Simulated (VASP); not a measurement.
# B3F2 (P31m) in VASP: single point with PBE

Aim: the single point of B3F2 with PBE.

Program: VASP 6.6.1. These are calculated values, not measurements. Logs are shortened: lines on timing, memory, paths and dates and some standing lists are left out, and cuts for length are marked.

### Step 1. The cell of the first run

The structure is trigonal, space group P31m (No. 157). Conventional cell: a = 3.543 Å, b = 3.543 Å, c = 4.776 Å, α = 90.00°, β = 90.00°, γ = 120.00°. Within 2.4 Å of B (site symmetry m) lie 2 F at 1.82 Å and 6 B at 1.93 to 2.11 Å. Within 2.4 Å of F (site symmetry 3) lie 3 B at 1.82 Å and 3 F at 2.05 Å.

The cell was generated, and may not be a known phase.

### Step 2. Single point, PBE

The input, INCAR:

```
SYSTEM = B3F2
PREC = Accurate ; ENCUT = 600
EDIFF = 1E-6 ; ISMEAR = 0
SIGMA = 0.1 ; LREAL = .False.
LASPH = .True. ; NELM = 120
ALGO = Normal ; ISIF = 2
LWAVE = .False. ; LCHARG = .False.
GGA = PE ; NBANDS = 20
GGA_COMPAT = .False.
```

The input, KPOINTS:

```
regular mesh
0
Gamma
  6 6 4
  0 0 0
```

The input, POSCAR:

```
B3F2
1.0
    3.5433310277      0.0000000000      0.0000000000
   -1.7716655139      3.0686146840      0.0000000000
    0.0000000000      0.0000000000      4.7755017528
B F
3 2
Direct
    0.6854279592      0.0000000000      0.4015672053
    0.3145720408      0.3145720408      0.4015672053
    0.0000000000      0.6854279592      0.4015672053
    0.6666666667      0.3333333333      0.6847108681
    0.3333333333      0.6666666667      0.6847108681
```

Potentials or basis: VASP PAW PBE potentials, release 64 (B, F).

On the command line:

```
cat potpaw_PBE.64/B/POTCAR potpaw_PBE.64/F/POTCAR > POTCAR
mpirun -np 1 vasp_std > vasp.out
```

OUTCAR:

```text
SYSTEM = B3F2
   PREC = Accurate
   ENCUT = 600
   EDIFF = 1E-6
   ISMEAR = 0
   LREAL = .False.
   LASPH = .True.
   NELM = 120
   ISIF = 2
   GGA = PE

 ion  position               nearest neighbor table
   1  0.685  0.000  0.402-   4 1.82   5 1.82   2 1.93   3 1.93   3 2.11   2 2.11   3 2.11   2 2.11

   2  0.315  0.315  0.402-   4 1.82   5 1.82   1 1.93   3 1.93   3 2.11   1 2.11   1 2.11   3 2.11

   3  0.000  0.685  0.402-   5 1.82   4 1.82   2 1.93   1 1.93   2 2.11   1 2.11   1 2.11   2 2.11

   4  0.667  0.333  0.685-   1 1.82   3 1.82   2 1.82
   5  0.333  0.667  0.685-   3 1.82   1 1.82   2 1.82

  LATTYP: Found a hexagonal cell.
 ALAT       =     3.5433310277
 C/A-ratio  =     1.3477436106

  Lattice vectors:

 A1 = (   3.5433310277,   0.0000000000,   0.0000000000)
 A2 = (  -1.7716655139,   3.0686146840,   0.0000000000)
 A3 = (   0.0000000000,   0.0000000000,   4.7755017528)

Analysis of symmetry for initial positions (statically):
=====================================================================
 Subroutine PRICEL returns:
 Original cell was already a primitive cell.

 Routine SETGRP: Setting up the symmetry group for a
 hexagonal supercell.

 Subroutine GETGRP returns: Found  6 space group operations
 (whereof  6 operations were pure point group operations)
 out of a pool of 24 trial point group operations.

The static configuration has the point symmetry C_3v.

Analysis of symmetry for dynamics (positions and initial velocities):
=====================================================================
 Subroutine PRICEL returns:
 Original cell was already a primitive cell.

 Routine SETGRP: Setting up the symmetry group for a
 hexagonal supercell.

 Subroutine GETGRP returns: Found  6 space group operations
 (whereof  6 operations were pure point group operations)
 out of a pool of 24 trial point group operations.

The dynamic configuration has the point symmetry C_3v.

 Subroutine INISYM returns: Found  6 space group operations
 (whereof  6 operations are pure point group operations),
 and found     1 'primitive' translations

----------------------------------------------------------------------------------------

                                     Primitive cell

  volume of cell :      51.9246

  direct lattice vectors                    reciprocal lattice vectors
     3.543331028  0.000000000  0.000000000     0.282220315  0.162939975  0.000000000
    -1.771665514  3.068614684  0.000000000     0.000000000  0.325879950  0.000000000
     0.000000000  0.000000000  4.775501753     0.000000000  0.000000000  0.209402080

  length of vectors
     3.543331028  3.543331028  4.775501753     0.325879950  0.325879950  0.209402080

  position of ions in fractional coordinates (direct lattice)
     0.685427959  0.000000000  0.401567205
     0.314572041  0.314572041  0.401567205
     0.000000000  0.685427959  0.401567205
     0.666666667  0.333333333  0.684710868
     0.333333333  0.666666667  0.684710868

  ion indices of the primitive-cell ions
   primitive index   ion index
                 1           1
                 2           2
                 3           3
                 4           4
                 5           5

----------------------------------------------------------------------------------------

 KPOINTS: regular mesh

Automatic generation of k-mesh.
 Grid dimensions read from file:
 generate k-points for:    6    6    4

 Generating k-lattice:

  Cartesian coordinates                     Fractional coordinates (reciprocal lattice)
     0.047036719  0.027156663  0.000000000     0.166666667  0.000000000  0.000000000
     0.000000000  0.054313325  0.000000000     0.000000000  0.166666667  0.000000000
     0.000000000  0.000000000  0.052350520     0.000000000  0.000000000  0.250000000

  Length of vectors
     0.054313325  0.054313325  0.052350520

  Shift w.r.t. Gamma in fractional coordinates (k-lattice)
     0.000000000  0.000000000  0.000000000

 Subroutine IBZKPT returns following result:
 ===========================================

 Found     24 irreducible k-points:

 Following reciprocal coordinates:
            Coordinates               Weight
  0.000000  0.000000  0.000000      1.000000
  0.166667  0.000000  0.000000      6.000000
  0.333333 -0.000000  0.000000      6.000000
  0.500000  0.000000  0.000000      3.000000
  0.166667  0.166667  0.000000      6.000000
  0.333333  0.166667  0.000000     12.000000
[... 16 lines left out ...]
  0.333333  0.166667  0.500000     12.000000
  0.333333  0.333333  0.500000      2.000000
   k-points           NKPTS =     24   k-points in BZ     NKDIM =     24   number of bands    NBANDS=     20
   number of dos      NEDOS =    301   number of ions     NIONS =      5
   total plane-waves  NPLWV =  31360
   dimension x,y,z NGX =    28 NGY =   28 NGZ =   40
   dimension x,y,z NGXF=    56 NGYF=   56 NGZF=   80
   ions per type =               3   2
   NGX,Y,Z   is equivalent  to a cutoff of  13.14, 13.14, 13.92 a.u.
   NGXF,Y,Z  is equivalent  to a cutoff of  26.27, 26.27, 27.85 a.u.
 SYSTEM =  B3F2
   PREC   = accura    normal or accurate (medium, high low for compatibility)
   ISTART =      0    job   : 0-new  1-cont  2-samecut
   ICHARG =      2    charge: 1-file 2-atom 10-const
   ISPIN  =      1    spin polarized calculation?
   LNONCOLLINEAR =      F non collinear calculations
   LSORBIT =      F    spin-orbit coupling
   LASPH  =      T    aspherical Exc in radial PAW
   ENCUT  =  600.0 eV  44.10 Ry    6.64 a.u.   7.08  7.08  9.54*2*pi/ulx,y,z
   NELM   =    120;   NELMIN=  2; NELMDL= -5     # of ELM steps
   EDIFF  = 0.1E-05   stopping-criterion for ELM
   LREAL  =      F    real-space projection
[... 7 lines left out ...]
   TEBEG  =    0.0;   TEEND  =   0.0 temperature during run
   PSTRESS=    0.0 pullay stress
   NELECT =      23.0000    total number of electrons
   NUPDOWN=      -1.0000    fix difference up-down
   EMIN   =  10.00;   EMAX   =-10.00  energy-range for DOS
   EFERMI =   0.00;   METHOD = LEGACY
   ISMEAR =     0;   SIGMA  =   0.10  broadening in eV -4-tet -1-fermi 0-gaus
   EFERMI_NEDOS =   21; number of points for ismear=-14 and -15
   IALGO  =     38    algorithm
   IMIX   =      4    mixing-type and parameters
     AMIX     =   0.40;   BMIX     =  1.00
     AMIX_MAG =   1.60;   BMIX_MAG =  1.00
  volume/ion in A,a.u.               =      10.38        70.08
  Fermi-wavevector in a.u.,A,eV,Ry     =   1.247938  2.358261 21.189030  1.557350
  Thomas-Fermi vector in A             =   2.382048
   LORBIT       =      0    0 simple, 1 ext, 2 COOP (PROOUT), +10 PAW based schemes
   GGA     = PE    functional components
   LHFCALC =     F    Hartree Fock is set to
   AEXX    =    0.0000 exact exchange contribution
   IVDW    =     0    specifies the selected vdW correction
   LEPSILON=     F    determine dielectric tensor
   LRPA    =     F    only Hartree local field effects (RPA)
 non-spin polarized calculation
 Gauss-broadening in eV      SIGMA  =   0.10
  energy-cutoff  :      600.00
  volume of cell :       51.92
 maximum number of plane-waves:      1749
   NGX = 15   NGY = 15   NGZ = 19

 number of electron      22.9999996 magnetization

 Free energy of the ion-electron system (eV)
  ---------------------------------------------------
  ext. energy  EPLUGINS =         0.00000000
  ---------------------------------------------------
  free energy    TOTEN  =       -21.51300707 eV

  energy without entropy =      -21.50907860  energy(sigma->0) =      -21.51104284

 E-fermi :   3.1634     XC(G=0):  -9.5467

 val. band max:        3.0343954929   @ k =   0.1667   0.1667   0.5000
 cond. band min:       3.2110509021   @ k =   0.1667   0.1667   0.2500
 fundamental gap:      0.1766554092
 Fermi energy:         3.1634486531

 k-point     1 :       0.0000    0.0000    0.0000
  band No.  band energies     occupation
      1     -23.7665      2.00000
      2     -20.6039      2.00000
      3      -9.7840      2.00000
      4      -5.4857      2.00000
      5      -5.4857      2.00000
      6      -4.5494      2.00000
[... 12 lines left out ...]
     19       9.8891      0.00000
     20      17.6783      0.00000

 k-point     2 :       0.1667    0.0000    0.0000
  band No.  band energies     occupation
      1     -23.6038      2.00000
      2     -20.8278      2.00000
      3      -9.5406      2.00000
      4      -5.7914      2.00000
      5      -5.6706      2.00000
      6      -4.5164      2.00000
[... 12 lines left out ...]
     19       9.8121      0.00000
     20      16.4285      0.00000

 k-point     3 :       0.3333   -0.0000    0.0000
  band No.  band energies     occupation
      1     -23.1715      2.00000
      2     -21.3781      2.00000
      3      -8.8674      2.00000
      4      -6.6228      2.00000
      5      -6.2475      2.00000
      6      -4.6030      2.00000
[... 12 lines left out ...]
     19      10.9541      0.00000
     20      13.9821      0.00000

 k-point     4 :       0.5000    0.0000    0.0000
  band No.  band energies     occupation
      1     -22.8079      2.00000
      2     -21.7987      2.00000
      3      -8.1342      2.00000
      4      -7.4929      2.00000
      5      -6.4521      2.00000
      6      -4.9299      2.00000
[... 429 lines left out ...]
 k-point    23 :       0.3333    0.1667    0.5000
  band No.  band energies     occupation
      1     -22.8114      2.00000
      2     -21.7875      2.00000
      3      -8.4823      2.00000
      4      -7.3560      2.00000
      5      -6.3650      2.00000
      6      -4.6023      2.00000
[... 12 lines left out ...]
     19      12.5740      0.00000
     20      13.4364      0.00000

 k-point    24 :       0.3333    0.3333    0.5000
  band No.  band energies     occupation
      1     -22.3118      2.00000
      2     -22.3118      2.00000
      3      -8.3788      2.00000
      4      -7.0040      2.00000
      5      -7.0040      2.00000
      6      -4.5073      2.00000
[... 12 lines left out ...]
     19      13.6771      0.00000
     20      13.6772      0.00000

------------------------ aborting loop because EDIFF is reached ----------------------------------------

  FORCE on cell =-STRESS in cart. coord.  units (eV):
  Direction    XX          YY          ZZ          XY          YZ          ZX
  --------------------------------------------------------------------------------------
  -------------------------------------------------------------------------------------
  Total       -0.0246817     -0.0246817      0.1117262      0.0000000      0.0000000      0.0000000
  in kB       -0.7615758     -0.7615758      3.4474072      0.0000000      0.0000000      0.0000000
  external PRESSURE =       0.6414186 kB  Pullay stress =       0.0000000 kB

 VOLUME and BASIS-vectors are now :
 -----------------------------------------------------------------------------
  energy-cutoff  :      600.00
  volume of cell :       51.92
      direct lattice vectors                 reciprocal lattice vectors
     3.543331028  0.000000000  0.000000000     0.282220315  0.162939975  0.000000000
    -1.771665514  3.068614684  0.000000000     0.000000000  0.325879950  0.000000000
     0.000000000  0.000000000  4.775501753     0.000000000  0.000000000  0.209402080

 POSITION                                       TOTAL-FORCE (eV/Angst)
 -----------------------------------------------------------------------------------
      2.42870      0.00000      1.91768         0.026432      0.000000     -0.036657
      0.55732      0.96530      1.91768        -0.013216     -0.022891     -0.036657
     -1.21435      2.10331      1.91768        -0.013216      0.022891     -0.036657
      1.77167      1.02287      3.26984         0.000000      0.000000      0.054986
     -0.00000      2.04574      3.26984         0.000000      0.000000      0.054986
 -----------------------------------------------------------------------------------
    total drift:                               -0.000001     -0.000001     -0.000538

  FREE ENERGIE OF THE ION-ELECTRON SYSTEM (eV)
  ---------------------------------------------------
  free  energy   TOTEN  =       -21.5130070747 eV

  energy  without entropy=      -21.5090785984  energy(sigma->0) =      -21.51104284
```

Run time: 24 s. Hardware: 1 thread of Intel Xeon 8481C, shared host; peak memory 0.18 GiB.

What came out:

| Item | Value |
| --- | --- |
| Free energy | -21.5130 eV |
| Pressure | 0.1 GPa |
| Largest force | 0.055 eV/Å |
| Band gap on the k mesh | zero (an odd number of electrons rules out a gap without spin polarisation) |

Forces in eV/Å, atoms in the order of the input:
```
B    0.026  0.000 -0.037
B   -0.013 -0.023 -0.037
B   -0.013  0.023 -0.037
F    0.000  0.000  0.055
F    0.000  0.000  0.055
```

Stress tensor (GPa, compression positive):
```
-0.08  0.00  0.00
 0.00 -0.08  0.00
 0.00  0.00  0.34
```

Caveat: this functional lacks dispersion, which binds layers or chains, so the pressure and a relaxed spacing across them are unreliable; an odd number of electrons without spin polarisation forces a metal; a magnetic or distorted state may lie lower.

The gap in the log of VASP goes by the Fermi energy; the results here count the filled bands.